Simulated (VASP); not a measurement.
# TePt2 (F-43m) in VASP: further runs

TePt2 is run at these levels: PBE; tasks: single point.

Everything below comes from runs of VASP 6.6.1. Logs are shortened: lines on timing, memory, paths and dates and some standing lists are left out, and cuts for length are marked.

## 1. The cell of the first run

It takes space group F-43m (No. 216, cubic). Conventional cell: a = 6.329 Å, b = 6.329 Å, c = 6.329 Å, α = 90.00°, β = 90.00°, γ = 90.00°. Within 3.6 Å of Te (site symmetry -43m) lie 10 Pt at 2.74 to 3.16 Å. Pt (site symmetry -43m) has 4 Te at 2.74 Å and 4 Pt at 2.74 Å within 3.6 Å. Within 3.6 Å of Pt (site symmetry -43m) lie 4 Pt at 2.74 Å and 6 Te at 3.16 Å.

The cell was generated, and may not be a known phase.

## 2. Single point, PBE

Input file INCAR:

```
ALGO = Normal
EDIFF = 1E-6
ENCUT = 500
GGA = PE
GGA_COMPAT = False
ISIF = 2
ISMEAR = 0
LASPH = True
LCHARG = False
LREAL = False
LWAVE = False
NBANDS = 20
NELM = 120
PREC = Accurate
SIGMA = 0.2
```

Input file KPOINTS:

```
k-points
0
Gamma
  5 5 5
```

Input file POSCAR:

```
TePt2
1.0
    0.0000000000      3.1647069758      3.1647069758
    3.1647069758      0.0000000000      3.1647069758
    3.1647069758      3.1647069758      0.0000000000
Te Pt
1 2
Direct
    0.2500000000      0.2500000000      0.2500000000
    0.5000000000      0.5000000000      0.5000000000
    0.7500000000      0.7500000000      0.7500000000
```

Potentials or basis: VASP PAW PBE potentials, release 64 (Te, Pt).

Started as:

```
$ cat potpaw_PBE.64/Te/POTCAR potpaw_PBE.64/Pt/POTCAR > POTCAR
$ mpirun -np 1 vasp_std > vasp.out
```

OUTCAR:

```text
EDIFF = 1E-6
   ENCUT = 500
   GGA = PE
   ISIF = 2
   ISMEAR = 0
   LASPH = True
   LREAL = False
   NELM = 120
   PREC = Accurate

 ion  position               nearest neighbor table
   1  0.250  0.250  0.250-   2 2.74   2 2.74   2 2.74   2 2.74   3 3.16   3 3.16   3 3.16   3 3.16
                             3 3.16   3 3.16
   2  0.500  0.500  0.500-   1 2.74   3 2.74   1 2.74   1 2.74   1 2.74   3 2.74   3 2.74   3 2.74

   3  0.750  0.750  0.750-   2 2.74   2 2.74   2 2.74   2 2.74   1 3.16   1 3.16   1 3.16   1 3.16
                             1 3.16   1 3.16

  LATTYP: Found a face centered cubic cell.
 ALAT       =     6.3294139516

  Lattice vectors:

 A1 = (   0.0000000000,   3.1647069758,   3.1647069758)
 A2 = (   3.1647069758,   0.0000000000,   3.1647069758)
 A3 = (   3.1647069758,   3.1647069758,   0.0000000000)

Analysis of symmetry for initial positions (statically):
=====================================================================
 Subroutine PRICEL returns:
 Original cell was already a primitive cell.

 Routine SETGRP: Setting up the symmetry group for a
 face centered cubic supercell.

 Subroutine GETGRP returns: Found 24 space group operations
 (whereof 24 operations were pure point group operations)
 out of a pool of 48 trial point group operations.

The static configuration has the point symmetry T_d .

Analysis of symmetry for dynamics (positions and initial velocities):
=====================================================================
 Subroutine PRICEL returns:
 Original cell was already a primitive cell.

 Routine SETGRP: Setting up the symmetry group for a
 face centered cubic supercell.

 Subroutine GETGRP returns: Found 24 space group operations
 (whereof 24 operations were pure point group operations)
 out of a pool of 48 trial point group operations.

The dynamic configuration has the point symmetry T_d .

 Subroutine INISYM returns: Found 24 space group operations
 (whereof 24 operations are pure point group operations),
 and found     1 'primitive' translations

----------------------------------------------------------------------------------------

                                     Primitive cell

  volume of cell :      63.3914
[... 70 lines left out ...]
   ISPIN  =      1    spin polarized calculation?
   LNONCOLLINEAR =      F non collinear calculations
   LSORBIT =      F    spin-orbit coupling
   LASPH  =      T    aspherical Exc in radial PAW
   ENCUT  =  500.0 eV  36.75 Ry    6.06 a.u.   8.16  8.16  8.16*2*pi/ulx,y,z
   NELM   =    120;   NELMIN=  2; NELMDL= -5     # of ELM steps
   EDIFF  = 0.1E-05   stopping-criterion for ELM
   LREAL  =      F    real-space projection
   EDIFFG = 0.1E-04   stopping-criterion for IOM
   NSW    =      0    number of steps for IOM
   IBRION =     -1    ionic relax: 0-MD 1-quasi-New 2-CG
   NFREE  =      0    steps in history (QN), initial steepest desc. (CG)
   ISIF   =      2    stress and relaxation
   ISYM   =      2    0-nonsym 1-usesym 2-fastsym
   POTIM  = 0.5000    time-step for ionic-motion
   TEBEG  =    0.0;   TEEND  =   0.0 temperature during run
   PSTRESS=    0.0 pullay stress
   NELECT =      26.0000    total number of electrons
   NUPDOWN=      -1.0000    fix difference up-down
   EMIN   =  10.00;   EMAX   =-10.00  energy-range for DOS
   EFERMI =   0.00;   METHOD = LEGACY
   ISMEAR =     0;   SIGMA  =   0.20  broadening in eV -4-tet -1-fermi 0-gaus
   EFERMI_NEDOS =   21; number of points for ismear=-14 and -15
   IALGO  =     38    algorithm
   IMIX   =      4    mixing-type and parameters
     AMIX     =   0.40;   BMIX     =  1.00
     AMIX_MAG =   1.60;   BMIX_MAG =  1.00
  volume/ion in A,a.u.               =      21.13       142.60
  Fermi-wavevector in a.u.,A,eV,Ry     =   1.216342  2.298553 20.129661  1.479488
  Thomas-Fermi vector in A             =   2.351699
   LORBIT       =      0    0 simple, 1 ext, 2 COOP (PROOUT), +10 PAW based schemes
   GGA     = PE    functional components
   LHFCALC =     F    Hartree Fock is set to
   AEXX    =    0.0000 exact exchange contribution
   IVDW    =     0    specifies the selected vdW correction
   LEPSILON=     F    determine dielectric tensor
   LRPA    =     F    only Hartree local field effects (RPA)
 non-spin polarized calculation
 Gauss-broadening in eV      SIGMA  =   0.20
  energy-cutoff  :      500.00
  volume of cell :       63.39
 maximum number of plane-waves:      1639
 NGX is ok and might be reduce to    36

 number of electron      25.9999998 magnetization

 Free energy of the ion-electron system (eV)
  ---------------------------------------------------
  ext. energy  EPLUGINS =         0.00000000
  ---------------------------------------------------
  free energy    TOTEN  =       -15.09065175 eV

  energy without entropy =      -15.04411324  energy(sigma->0) =      -15.06738250

 E-fermi :   8.6047     XC(G=0): -11.2730

 val. band max:        8.5986694322   @ k =   0.4000   0.2000   0.0000
 cond. band min:       9.0174514548   @ k =   0.4000   0.2000   0.0000
 fundamental gap:      0.4187820226
 Fermi energy:         8.6046943557

 k-point     1 :       0.0000    0.0000    0.0000
  band No.  band energies     occupation
      1      -4.6659      2.00000
      2       3.3452      2.00000
      3       3.3452      2.00000
      4       3.3452      2.00000
      5       4.4128      2.00000
      6       4.4128      2.00000
[... 219 lines left out ...]
     19      17.0978      0.00000
     20      18.4373      0.00000

------------------------ aborting loop because EDIFF is reached ----------------------------------------

  FORCE on cell =-STRESS in cart. coord.  units (eV):
  Direction    XX          YY          ZZ          XY          YZ          ZX
  --------------------------------------------------------------------------------------
  -------------------------------------------------------------------------------------
  Total       -0.0447103     -0.0447103     -0.0447103     -0.0000000     -0.0000000      0.0000000
  in kB       -1.1300228     -1.1300228     -1.1300228     -0.0000000     -0.0000000      0.0000000
  external PRESSURE =      -1.1300228 kB  Pullay stress =       0.0000000 kB

 VOLUME and BASIS-vectors are now :
 -----------------------------------------------------------------------------
  energy-cutoff  :      500.00
  volume of cell :       63.39
      direct lattice vectors                 reciprocal lattice vectors
     0.000000000  3.164706976  3.164706976    -0.157992510  0.157992510  0.157992510
     3.164706976  0.000000000  3.164706976     0.157992510 -0.157992510  0.157992510
     3.164706976  3.164706976  0.000000000     0.157992510  0.157992510 -0.157992510

 POSITION                                       TOTAL-FORCE (eV/Angst)
 -----------------------------------------------------------------------------------
      1.58235      1.58235      1.58235         0.000000      0.000000      0.000000
      3.16471      3.16471      3.16471        -0.000000     -0.000000     -0.000000
      4.74706      4.74706      4.74706         0.000000      0.000000      0.000000
 -----------------------------------------------------------------------------------
    total drift:                               -0.000000     -0.000000     -0.000000

  FREE ENERGIE OF THE ION-ELECTRON SYSTEM (eV)
  ---------------------------------------------------
  free  energy   TOTEN  =       -15.0906517521 eV

  energy  without entropy=      -15.0441132422  energy(sigma->0) =      -15.06738250
```

OSZICAR:

```text
N       E                     dE             d eps       ncg     rms          rms(c)
DAV:   1     0.128852761000E+03    0.12885E+03   -0.11763E+04   400   0.114E+03
DAV:   2    -0.103518391345E+02   -0.13920E+03   -0.13322E+03   444   0.231E+02
DAV:   3    -0.154306212056E+02   -0.50788E+01   -0.50097E+01   488   0.419E+01
DAV:   4    -0.154938098476E+02   -0.63189E-01   -0.63166E-01   480   0.493E+00
DAV:   5    -0.154945936862E+02   -0.78384E-03   -0.78383E-03   480   0.505E-01    0.170E+01
DAV:   6    -0.152126859170E+02    0.28191E+00   -0.13271E+00   420   0.101E+01    0.107E+01
DAV:   7    -0.151743519205E+02    0.38334E-01   -0.10635E+00   404   0.962E+00    0.556E+00
DAV:   8    -0.150921300521E+02    0.82222E-01   -0.35077E-01   412   0.581E+00    0.157E+00
DAV:   9    -0.150915358272E+02    0.59422E-03   -0.13710E-02   432   0.882E-01    0.987E-01
DAV:  10    -0.150907577627E+02    0.77806E-03   -0.48375E-03   408   0.439E-01    0.405E-01
DAV:  11    -0.150906442036E+02    0.11356E-03   -0.25232E-04   436   0.964E-02    0.872E-02
DAV:  12    -0.150906509168E+02   -0.67131E-05   -0.11623E-05   464   0.260E-02    0.117E-02
DAV:  13    -0.150906517521E+02   -0.83535E-06   -0.13784E-06   376   0.736E-03
   1 F= -.15090652E+02 E0= -.15067382E+02  d E =-.465385E-01
```

stdout:

```text
POSCAR found type information on POSCAR TePt
 POSCAR found :  2 types and       3 ions
 scaLAPACK will be used
 LDA part: xc-table for (Slater+PW92), standard interpolation
 POSCAR, INCAR and KPOINTS ok, starting setup
 FFT: planning ... GRIDC
 FFT: planning ... GRID_SOFT
 FFT: planning ... GRID
 WAVECAR not read
 entering main loop
```

Run time: 21 s. Hardware: 1 thread of Intel Xeon 8481C, shared host; peak memory 0.2 GiB.

What came out:

```yaml
Free_energy: -15.0907 eV
Pressure: -0.1 GPa
Band_gap_on_the_k_mesh: zero (bands 13 and 14 overlap by 1.77 eV)
```

Caveat: spin-orbit coupling is left out, which moves the levels of the heavy elements.

## 3. Single point, PBE

This run uses another cell than the first one, of 21.26 Å³/atom.

Input file INCAR:

```
SYSTEM = TePt2
PREC = Accurate ; ENCUT = 500
EDIFF = 1E-6 ; ISMEAR = 0
SIGMA = 0.2 ; LREAL = .False.
LASPH = .True. ; NELM = 120
ALGO = Normal ; ISIF = 2
LWAVE = .False. ; LCHARG = .True.
GGA = PE ; LELF = .True.
LVHAR = .True. ; NBANDS = 20
GGA_COMPAT = .False.
```

Input file KPOINTS:

```
Automatic mesh
0
Gamma
  5 5 5
  0 0 0
```

Input file POSCAR:

```
TePt2
1.0
    0.0000000000      3.1711970621      3.1711970621
    3.1711970621      0.0000000000      3.1711970621
    3.1711970621      3.1711970621      0.0000000000
Te Pt
1 2
Direct
    0.2500000000      0.2500000000      0.2500000000
    0.0000000000      0.0000000000      0.0000000000
    0.7500000000      0.7500000000      0.7500000000
```

Potentials or basis: VASP PAW PBE potentials, release 64 (Te, Pt).

Started as:

```
$ cat potpaw_PBE.64/Te/POTCAR potpaw_PBE.64/Pt/POTCAR > POTCAR
$ mpirun -np 1 vasp_std > vasp.out
```

Wall time 12 s (1 thread of Intel Xeon 8481C, shared host); peak memory 0.2 GiB.

The run converged. Its results:

| Property | Result |
| --- | --- |
| Free energy | -15.0896 eV |
| Pressure | -0.9 GPa |
| Band gap on the k mesh | zero (bands 13 and 14 overlap by 1.75 eV) |

Levels at points of the mesh, in eV from the Fermi level:
```
           k point  band 11  band 12  band 13  band 14  band 15  band 16
(0.00, 0.00, 0.00)    -0.80    -0.80     1.15     1.15     1.15     6.03
```

Caveat: spin-orbit coupling is left out, which moves the levels of the heavy elements.

The gap in the log of VASP goes by the Fermi energy; the results here count the filled bands.